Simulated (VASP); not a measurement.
**Mo: single point with PBE+D3(BJ)**

System: Mo, a slab with vacuum.

```xyz
4
Lattice="2.7362 0.0000 0.0000 -0.9121 2.5797 0.0000 0.0000 0.0000 28.3920" Properties=species:S:1:pos:R:3 pbc="T T T"
Mo    0.9121    1.2899   15.2326
Mo    0.0000    0.0000   17.4202
Mo    0.9121    1.2899   19.6267
Mo    0.0000    0.0000   21.7393
```

| Item | Value |
| --- | --- |
| Program | VASP 6.6.1 |
| Task | single point |
| Functional | PBE |
| Dispersion | D3(BJ) |
| Potentials or basis | VASP PAW PBE potentials, release 64 (Mo_sv) |
| Cutoff | 400 eV |
| k mesh | 14 × 14 × 1 |
| Occupations | methfessel-paxton, width 0.1 eV |
| Spin | no spin polarisation |

| Item | Value |
| --- | --- |
| Largest force | 0.500 eV/Å |
| Band gap on the k mesh | zero (bands 28 and 29 overlap by 1.83 eV) |
| Dispersion energy per atom | -0.527 eV |

Forces in eV/Å, atoms in the order of the input:
```
Mo   0.000  0.000  0.414
Mo   0.000  0.000 -0.500
Mo   0.000  0.000  0.029
Mo   0.000  0.000  0.057
```

Levels at points of the mesh, in eV from the Fermi level:
```tsv
k point	band 24	band 25	band 26	band 27	band 28	band 29	band 30	band 31	band 32	band 33
(0.00, 0.00, 0.00)	-1.45	-1.40	-1.32	-1.20	-1.20	0.19	0.24	1.12	1.14	1.53
(0.50, 0.00, 0.00)	-2.73	-0.94	-0.92	0.97	1.00	1.45	1.47	1.60	1.64	2.52
(0.50, 0.50, 0.00)	-1.90	-1.60	0.56	0.60	0.82	1.05	1.54	2.63	2.99	3.13
```

Wall time 7.6 min on 1 thread of Intel Xeon 8481C, on a shared host, peak memory 0.37 GiB.
